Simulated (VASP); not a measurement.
# CdSe (Pmma) in VASP: relaxation of cell and atoms with PBE

Aim: the relaxation of cell and atoms of CdSe with PBE.

All numbers are computed with VASP 6.6.1; they aren't measurements. Logs are shortened: lines on timing, memory, paths and dates and some standing lists are left out, and cuts for length are marked.

## 1. The cell of the first run

The structure is orthorhombic, space group Pmma (No. 51). The conventional cell has a = 3.886 Å, b = 3.804 Å, c = 8.476 Å, α = 90.00°, β = 90.00°, γ = 90.00°. Within 3.6 Å of Cd (site symmetry mm2) lie 4 Se at 2.72 Å. Within 3.6 Å of Se (site symmetry mm2) lie 4 Cd at 2.72 Å.

## 2. Relaxation of cell and atoms, PBE

File INCAR:

```
SYSTEM = CdSe
PREC = Accurate
ENCUT = 600
EDIFF = 1E-7
ISMEAR = 0
SIGMA = 0.1
LREAL = .FALSE.
LASPH = .TRUE.
NELM = 100
ALGO = Fast
ISIF = 3
LWAVE = .FALSE.
LCHARG = .FALSE.
GGA = PE
IBRION = 2
NSW = 100
EDIFFG = -0.01
```

File KPOINTS:

```
regular mesh
0
G
  12 12 6
  0 0 0
```

File POSCAR:

```
CdSe
1.0
    3.8857809826      0.0000000000      0.0000000000
    0.0000000000      3.8041839948      0.0000000000
    0.0000000000      0.0000000000      8.4757607111
Cd Se
2 2
Direct
    0.7500000000      0.0000000000      0.7508462715
    0.2500000000      0.0000000000      0.2491537285
    0.7500000000      0.5000000000      0.2494097391
    0.2500000000      0.5000000000      0.7505902609
```

Potentials or basis: VASP PAW PBE potentials, release 64 (Cd, Se).

Run with:

```console
cat potpaw_PBE.64/Cd/POTCAR potpaw_PBE.64/Se/POTCAR > POTCAR
mpirun -np 1 vasp_std > vasp.out
```

OUTCAR:

```text
SYSTEM = CdSe
   PREC = Accurate
   ENCUT = 600
   EDIFF = 1E-7
   ISMEAR = 0
   LREAL = .FALSE.
   LASPH = .TRUE.
   NELM = 100
   ISIF = 3
   GGA = PE
   IBRION = 2
   NSW = 100
   EDIFFG = -0.01

 ion  position               nearest neighbor table
   1  0.750  0.000  0.751-   4 2.72   4 2.72   4 2.72   4 2.72
   2  0.250  0.000  0.249-   3 2.72   3 2.72   3 2.72   3 2.72
   3  0.750  0.500  0.249-   2 2.72   2 2.72   2 2.72   2 2.72
   4  0.250  0.500  0.751-   1 2.72   1 2.72   1 2.72   1 2.72

  LATTYP: Found a simple orthorhombic cell.
 ALAT       =     3.8041839948
 B/A-ratio  =     1.0214492748
 C/A-ratio  =     2.2280101916

  Lattice vectors:

 A1 = (   0.0000000000,  -3.8041839948,   0.0000000000)
 A2 = (   3.8857809826,   0.0000000000,   0.0000000000)
 A3 = (   0.0000000000,   0.0000000000,   8.4757607111)

Analysis of symmetry for initial positions (statically):
=====================================================================
 Subroutine PRICEL returns:
 Original cell was already a primitive cell.

 Routine SETGRP: Setting up the symmetry group for a
 simple orthorhombic supercell.

 Subroutine GETGRP returns: Found  8 space group operations
 (whereof  4 operations were pure point group operations)
 out of a pool of  8 trial point group operations.

The static configuration has the point symmetry C_2h.
 The point group associated with its full space group is D_2h.

Analysis of symmetry for dynamics (positions and initial velocities):
=====================================================================
 Subroutine PRICEL returns:
 Original cell was already a primitive cell.

 Routine SETGRP: Setting up the symmetry group for a
 simple orthorhombic supercell.

 Subroutine GETGRP returns: Found  8 space group operations
 (whereof  4 operations were pure point group operations)
 out of a pool of  8 trial point group operations.

The dynamic configuration has the point symmetry C_2h.
 The point group associated with its full space group is D_2h.

 Subroutine INISYM returns: Found  8 space group operations
 (whereof  4 operations are pure point group operations),
 and found     1 'primitive' translations

----------------------------------------------------------------------------------------

                                     Primitive cell

  volume of cell :     125.2906

  direct lattice vectors                    reciprocal lattice vectors
     3.885780983  0.000000000  0.000000000     0.257348524  0.000000000  0.000000000
     0.000000000  3.804183995  0.000000000     0.000000000  0.262868463  0.000000000
     0.000000000  0.000000000  8.475760711     0.000000000  0.000000000  0.117983510

  length of vectors
     3.885780983  3.804183995  8.475760711     0.257348524  0.262868463  0.117983510

  position of ions in fractional coordinates (direct lattice)
     0.750000000  0.000000000  0.750846272
     0.250000000  0.000000000  0.249153728
     0.750000000  0.500000000  0.249409739
     0.250000000  0.500000000  0.750590261

  ion indices of the primitive-cell ions
   primitive index   ion index
                 1           1
                 2           2
                 3           3
                 4           4

----------------------------------------------------------------------------------------

 KPOINTS: regular mesh

Automatic generation of k-mesh.
 Grid dimensions read from file:
 generate k-points for:   12   12    6

 Generating k-lattice:

  Cartesian coordinates                     Fractional coordinates (reciprocal lattice)
     0.021445710  0.000000000  0.000000000     0.083333333  0.000000000  0.000000000
     0.000000000  0.021905705  0.000000000     0.000000000  0.083333333  0.000000000
     0.000000000  0.000000000  0.019663918     0.000000000  0.000000000  0.166666667

  Length of vectors
     0.021445710  0.021905705  0.019663918

  Shift w.r.t. Gamma in fractional coordinates (k-lattice)
     0.000000000  0.000000000  0.000000000

 Subroutine IBZKPT returns following result:
 ===========================================

 Found    196 irreducible k-points:

 Following reciprocal coordinates:
            Coordinates               Weight
  0.000000  0.000000  0.000000      1.000000
  0.083333  0.000000  0.000000      2.000000
  0.166667  0.000000  0.000000      2.000000
  0.250000  0.000000  0.000000      2.000000
  0.333333  0.000000  0.000000      2.000000
  0.416667  0.000000  0.000000      2.000000
[... 16 lines left out ...]
  0.083333  0.250000  0.000000      4.000000
  0.166667  0.250000  0.000000      4.000000
 [... further k-points ...]
   k-points           NKPTS =    196   k-points in BZ     NKDIM =    196   number of bands    NBANDS=     22
   number of dos      NEDOS =    301   number of ions     NIONS =      4
   total plane-waves  NPLWV =  67200
   dimension x,y,z NGX =    32 NGY =   30 NGZ =   70
   dimension x,y,z NGXF=    64 NGYF=   60 NGZF=  140
   ions per type =               2   2
   NGX,Y,Z   is equivalent  to a cutoff of  13.69, 13.11, 13.73 a.u.
   NGXF,Y,Z  is equivalent  to a cutoff of  27.38, 26.22, 27.46 a.u.
 SYSTEM =  CdSe
   PREC   = accura    normal or accurate (medium, high low for compatibility)
   ISTART =      0    job   : 0-new  1-cont  2-samecut
   ICHARG =      2    charge: 1-file 2-atom 10-const
   ISPIN  =      1    spin polarized calculation?
   LNONCOLLINEAR =      F non collinear calculations
   LSORBIT =      F    spin-orbit coupling
   LASPH  =      T    aspherical Exc in radial PAW
   ENCUT  =  600.0 eV  44.10 Ry    6.64 a.u.   7.76  7.60 16.93*2*pi/ulx,y,z
   NELM   =    100;   NELMIN=  2; NELMDL= -5     # of ELM steps
   EDIFF  = 0.1E-06   stopping-criterion for ELM
   LREAL  =      F    real-space projection
   EDIFFG = -.1E-01   stopping-criterion for IOM
   NSW    =    100    number of steps for IOM
   IBRION =      2    ionic relax: 0-MD 1-quasi-New 2-CG
   NFREE  =      1    steps in history (QN), initial steepest desc. (CG)
   ISIF   =      3    stress and relaxation
   ISYM   =      2    0-nonsym 1-usesym 2-fastsym
   POTIM  = 0.5000    time-step for ionic-motion
   TEBEG  =    0.0;   TEEND  =   0.0 temperature during run
   PSTRESS=    0.0 pullay stress
   NELECT =      36.0000    total number of electrons
   NUPDOWN=      -1.0000    fix difference up-down
   EMIN   =  10.00;   EMAX   =-10.00  energy-range for DOS
   EFERMI =   0.00;   METHOD = LEGACY
   ISMEAR =     0;   SIGMA  =   0.10  broadening in eV -4-tet -1-fermi 0-gaus
   EFERMI_NEDOS =   21; number of points for ismear=-14 and -15
   IALGO  =     68    algorithm
   IMIX   =      4    mixing-type and parameters
     AMIX     =   0.40;   BMIX     =  1.00
     AMIX_MAG =   1.60;   BMIX_MAG =  1.00
  volume/ion in A,a.u.               =      31.32       211.38
  Fermi-wavevector in a.u.,A,eV,Ry     =   1.080280  2.041432 15.878052  1.167004
  Thomas-Fermi vector in A             =   2.216266
   LORBIT       =      0    0 simple, 1 ext, 2 COOP (PROOUT), +10 PAW based schemes
   GGA     = PE    functional components
   LHFCALC =     F    Hartree Fock is set to
   AEXX    =    0.0000 exact exchange contribution
   IVDW    =     0    specifies the selected vdW correction
   LEPSILON=     F    determine dielectric tensor
   LRPA    =     F    only Hartree local field effects (RPA)
 conjugate gradient relaxation of ions
 non-spin polarized calculation
 RMM-DIIS sequential band-by-band and
 Gauss-broadening in eV      SIGMA  =   0.10
  energy-cutoff  :      600.00
  volume of cell :      125.29
 maximum number of plane-waves:      4215
 NGX is ok and might be reduce to    32

--------------------------------------- Ionic step        1  -------------------------------------------

 number of electron      35.9999992 magnetization

 Free energy of the ion-electron system (eV)
  ---------------------------------------------------
  ext. energy  EPLUGINS =         0.00000000
  ---------------------------------------------------
  free energy    TOTEN  =        -9.33966307 eV

  energy without entropy =       -9.33310278  energy(sigma->0) =       -9.33638292

------------------------ aborting loop because EDIFF is reached ----------------------------------------

  FORCE on cell =-STRESS in cart. coord.  units (eV):
  Direction    XX          YY          ZZ          XY          YZ          ZX
  --------------------------------------------------------------------------------------
  -------------------------------------------------------------------------------------
  Total        0.2069815      0.3707914     -0.0228748      0.0000000      0.0000000      0.0000000
  in kB        2.6468149      4.7415657     -0.2925163      0.0000000      0.0000000      0.0000000
  external PRESSURE =       2.3652881 kB  Pullay stress =       0.0000000 kB

 VOLUME and BASIS-vectors are now :
 -----------------------------------------------------------------------------
  energy-cutoff  :      600.00
  volume of cell :      125.29
      direct lattice vectors                 reciprocal lattice vectors
     3.885780983  0.000000000  0.000000000     0.257348524  0.000000000  0.000000000
     0.000000000  3.804183995  0.000000000     0.000000000  0.262868463  0.000000000
     0.000000000  0.000000000  8.475760711     0.000000000  0.000000000  0.117983510
[... 77 lines left out ...]
 POSITION                                       TOTAL-FORCE (eV/Angst)
 -----------------------------------------------------------------------------------
      2.91885      0.00000      6.36291        -0.000000      0.000000      0.000124
      0.97295      0.00000      2.11140        -0.000000      0.000000     -0.000124
      2.91885      1.90738      2.11361        -0.000000      0.000000      0.001002
      0.97295      1.90738      6.36070         0.000000     -0.000000     -0.001002
 -----------------------------------------------------------------------------------
    total drift:                                0.000000     -0.000000      0.000000

  FREE ENERGIE OF THE ION-ELECTRON SYSTEM (eV)
  ---------------------------------------------------
  free  energy   TOTEN  =        -9.3403344208 eV

  energy  without entropy=       -9.3337515495  energy(sigma->0) =       -9.33704299

--------------------------------------- Ionic step        4  -------------------------------------------

 number of electron      35.9999992 magnetization

 Free energy of the ion-electron system (eV)
  ---------------------------------------------------
  ext. energy  EPLUGINS =         0.00000000
  ---------------------------------------------------
  free energy    TOTEN  =        -9.34039386 eV

  energy without entropy =       -9.33381957  energy(sigma->0) =       -9.33710672

 E-fermi :   0.5326     XC(G=0):  -8.4144

 val. band max:        0.5260398651   @ k =   0.5000   0.0833   0.0000
 cond. band min:       0.5331354557   @ k =   0.0833   0.5000   0.1667
 fundamental gap:      0.0070955906
 Fermi energy:         0.5326322655

 k-point     1 :       0.0000    0.0000    0.0000
  band No.  band energies     occupation
      1     -12.1843      2.00000
      2     -12.0865      2.00000
      3      -7.7783      2.00000
      4      -7.7773      2.00000
      5      -7.6658      2.00000
      6      -7.6638      2.00000
[... 14 lines left out ...]
     21       5.5946      0.00000
     22       6.2157      0.00000
[... 552 lines left out ...]
  band No.  band energies     occupation
      1     -11.7746      2.00000
      2     -11.6906      2.00000
      3      -7.9099      2.00000
      4      -7.9039      2.00000
      5      -7.6787      2.00000
      6      -7.6782      2.00000
[... 14 lines left out ...]
     21       4.2489      0.00000
     22       6.3074      0.00000

 [... further k-points ...]

------------------------ aborting loop because EDIFF is reached ----------------------------------------

  FORCE on cell =-STRESS in cart. coord.  units (eV):
  Direction    XX          YY          ZZ          XY          YZ          ZX
  --------------------------------------------------------------------------------------
  -------------------------------------------------------------------------------------
  Total       -0.0351582      0.0190156     -0.0271104      0.0000000      0.0000000      0.0000000
  in kB       -0.4479215      0.2422618     -0.3453907      0.0000000      0.0000000      0.0000000
  external PRESSURE =      -0.1836835 kB  Pullay stress =       0.0000000 kB

 VOLUME and BASIS-vectors are now :
 -----------------------------------------------------------------------------
  energy-cutoff  :      600.00
  volume of cell :      125.76
      direct lattice vectors                 reciprocal lattice vectors
     3.889156267  0.000000000  0.000000000     0.257125179  0.000000000  0.000000000
     0.000000000  3.816913145  0.000000000     0.000000000  0.261991814  0.000000000
    -0.000000000  0.000000000  8.471648821    -0.000000000  0.000000000  0.118040776

 POSITION                                       TOTAL-FORCE (eV/Angst)
 -----------------------------------------------------------------------------------
      2.91687      0.00000      6.36092        -0.000000      0.000000      0.000093
      0.97229      0.00000      2.11073         0.000000      0.000000     -0.000093
      2.91687      1.90846      2.11299        -0.000000      0.000000      0.000992
      0.97229      1.90846      6.35866         0.000000     -0.000000     -0.000992
 -----------------------------------------------------------------------------------
    total drift:                                0.000000     -0.000000      0.000000

  FREE ENERGIE OF THE ION-ELECTRON SYSTEM (eV)
  ---------------------------------------------------
  free  energy   TOTEN  =        -9.3403938609 eV

  energy  without entropy=       -9.3338195741  energy(sigma->0) =       -9.33710672

 reached required accuracy - stopping structural energy minimisation
```

Run time: 25 min. Hardware: 1 thread of Oxide Virtual Turin-like, shared host; peak memory 0.69 GiB.

Results:

* Free energy: -9.3404 eV
* Relaxed volume: 31.44 Å³/atom
* Relaxed cell: a = 3.889 Å, b = 3.817 Å, c = 8.472 Å, α = 90.00°, β = 90.00°, γ = 90.00°
* Space group after relaxing (to 0.1 Å): Cmmm (No. 65)
* Energy gained by relaxing: 0.2 meV/atom
* Ionic steps: 4
* Pressure after relaxing: 0.0 GPa
* Band gap on the k mesh: zero (bands 18 and 19 overlap by 1.00 eV)

Step by step:
| step | energy change (eV) | largest force (eV/Å) | pressure (GPa) | volume (Å³) |
| --- | --- | --- | --- | --- |
| 1 | 0.0000 | 0.0011 | 0.24 | 125.29 |
| 2 | -0.0004 | 0.0010 | -0.17 | 126.13 |
| 3 | -0.0007 | 0.0010 | -0.02 | 125.81 |
| 4 | -0.0007 | 0.0010 | -0.02 | 125.76 |

Final structure:
```yaml
crystal:
  lattice:
    - [3.88916, 0.00000, 0.00000]
    - [0.00000, 3.81691, 0.00000]
    - [0.00000, 0.00000, 8.47165]
  atoms:
    - { symbol: Cd, position: [0.75000, 0.00000, 0.75085] }
    - { symbol: Cd, position: [0.25000, 0.00000, 0.24915] }
    - { symbol: Se, position: [0.75000, 0.50000, 0.24942] }
    - { symbol: Se, position: [0.25000, 0.50000, 0.75058] }
```

Levels at points of the mesh, in eV from the Fermi level:
| k point | band 15 | band 16 | band 17 | band 18 | band 19 | band 20 | band 21 | band 22 |
| --- | --- | --- | --- | --- | --- | --- | --- | --- |
| (0.00, 0.00, 0.00) | -1.36 | -1.29 | -1.16 | -1.09 | -0.28 | 0.45 | 5.06 | 5.68 |
| (0.50, 0.00, 0.00) | -0.93 | -0.93 | 0.44 | 0.44 | 3.42 | 3.42 | 4.21 | 4.21 |
| (0.00, 0.50, 0.00) | -1.24 | -0.19 | 0.32 | 0.42 | 1.82 | 4.01 | 4.38 | 4.88 |
| (0.50, 0.50, 0.00) | -3.55 | -3.55 | -0.66 | -0.66 | -0.56 | -0.56 | 4.53 | 4.53 |
| (0.00, 0.00, 0.50) | -1.43 | -1.43 | -1.23 | -1.23 | 0.26 | 0.26 | 5.13 | 5.14 |
| (0.50, 0.00, 0.50) | -0.78 | -0.78 | 0.44 | 0.44 | 2.68 | 2.68 | 4.78 | 4.78 |
| (0.00, 0.50, 0.50) | -0.79 | -0.78 | 0.37 | 0.37 | 2.94 | 2.97 | 4.36 | 4.36 |
| (0.50, 0.50, 0.50) | -3.57 | -3.57 | -0.70 | -0.70 | -0.52 | -0.52 | 5.02 | 5.02 |
